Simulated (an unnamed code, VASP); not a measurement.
**One calculation of Hf3TiO8, two programs**

```
Ti O Hf
1.0
     4.98476    0.00000    0.00000
     0.00000    4.98476    0.00000
     0.00000    0.00000    4.98476
Ti O Hf
1 8 3
Cartesian
  0.0000 0.0000 0.0000
  1.2262 1.2262 3.7586
  1.2262 3.7586 3.7586
  1.2262 3.7586 1.2262
  1.2262 1.2262 1.2262
  3.7586 1.2262 1.2262
  3.7586 3.7586 1.2262
  3.7586 3.7586 3.7586
  3.7586 1.2262 3.7586
  0.0000 2.4924 2.4924
  2.4924 0.0000 2.4924
  2.4924 2.4924 0.0000
```

Alike in both runs: task single point; functional PBEsol; k mesh 6 × 6 × 6; occupations gaussian, width 0.02 eV; no spin polarisation.

|  | VASP | unnamed code |
| --- | --- | --- |
| version | VASP 6.6.1 | unnamed code |
| potentials or method | VASP PAW PBE potentials, release 64 (Ti_sv, O, Hf_pv) | scalar-relativistic, plane waves, PAW |
| plane-wave cutoff (eV) | 600 | 600 |
| valence electrons in the cell | 90 | 138 |

```tsv
	VASP	unnamed code	unnamed code less VASP
gap on the k mesh at the Fermi level (eV)	1.58	1.58	-0.002
least direct gap on the mesh (eV)	1.58	1.58	-0.002
pressure (GPa)	-3.1	0.0	+3.06
rms of the force components (eV/Å)	0.071	0.001	-0.0702
```

VASP's potentials were made for PBE, not for PBEsol, and the unnamed code warns of the same on its side. The functional is the same, so the differences come from potentials, cutoffs and numerics. VASP's potentials hold 90 valence electrons a cell and the unnamed code's 138, so a difference there can come from the potentials and not from the codes.

Spin-orbit coupling is off throughout.

How long it took:

- unnamed code: 2.2 s of wall time on 8 threads of an Intel Xeon 6975P-C (Granite Rapids), started by `dft run input.yaml --threads 8 --pin off --max-ram 20480MiB --backend cpu --events-out ev --progress --plain --runs-dir out`.

Each time is that of a single run on a shared host, so it is rough. A run may also have computed things that aren't shown. The unnamed code was a development build.
